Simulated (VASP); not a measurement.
P, 8 atoms in the cell. Symmetry: P-6c2, No. 188, hexagonal system. The conventional cell has a = 4.862 Å, b = 4.862 Å, c = 6.450 Å, α = 90.00°, β = 90.00°, γ = 120.00°. P (site symmetry m) has 8 P at 2.33 to 3.19 Å within 3.2 Å. P (site symmetry 32) has 8 P at 2.45 to 3.22 Å within 3.3 Å. The cell was generated, and may not be a known phase.

* Program: VASP 6.6.1
* Task: single point
* Functional: PBE
* Potentials or basis: VASP PAW PBE potentials, release 64 (P)
* Cutoff: 520 eV
* k mesh: 12 × 12 × 6
* Occupations: gaussian, width 0.1 eV
* Spin: no spin polarisation
* Dipole correction: no
* Further INCAR settings: ALGO = Normal; EDIFF = 1e-06; NBANDS = 30

Potentials or basis: VASP PAW PBE potentials, release 64 (P).

Run with:

```console
$ cat potpaw_PBE.64/P/POTCAR > POTCAR
$ mpirun -np 1 vasp_std > vasp.out
```

Hardware: 1 thread of Intel Xeon 8259CL (shared host).

Q: Estimate the wall time of this run.

A: It took 7.2 min on 1 thread of Intel Xeon 8259CL, with other jobs on the host, peak memory 0.35 GiB. Counts: scf iterations 12, k points 76.
